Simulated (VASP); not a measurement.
**BN: single point with PBE+D3(BJ)**

BN, a slab with vacuum:

```
B N
1.0
     2.50884    0.00000    0.00000
    -1.25442    2.17272    0.00000
     0.00000    0.00000   17.50000
B N
1 1
Direct
  0.33333 0.66667 0.25714
  0.66667 0.33333 0.25714
```

```
Program             : VASP 6.6.1
Task                : single point
Functional          : PBE
Dispersion          : D3(BJ)
Potentials or basis : VASP PAW PBE potentials, release 64 (B, N)
Cutoff              : 520 eV
k mesh              : 12 × 12 × 1
Occupations         : methfessel-paxton, width 0.05 eV
Spin                : no spin polarisation
```

| Quantity | Value |
| --- | --- |
| Band gap on the k mesh | 4.67 eV, direct |
| Dispersion energy per atom | -0.077 eV |

Levels at points of the mesh, in eV from the valence-band top:
| k point | band 1 | band 2 | band 3 | band 4 | band 5 | band 6 | band 7 | band 8 |
| --- | --- | --- | --- | --- | --- | --- | --- | --- |
| (0.00, 0.00, 0.00) | -17.64 | -5.22 | -1.35 | -1.35 | 4.69 | 5.63 | 6.06 | 7.32 |
| (0.50, 0.00, 0.00) | -14.57 | -8.87 | -4.13 | -0.90 | 4.79 | 9.70 | 12.46 | 12.89 |

Run time: 36 s on 1 thread of Intel(R) Xeon(R) Platinum 8259CL CPU @ 2.50GHz (Skylake/Cascade Lake), on a shared host, peak memory 0.22 GiB.
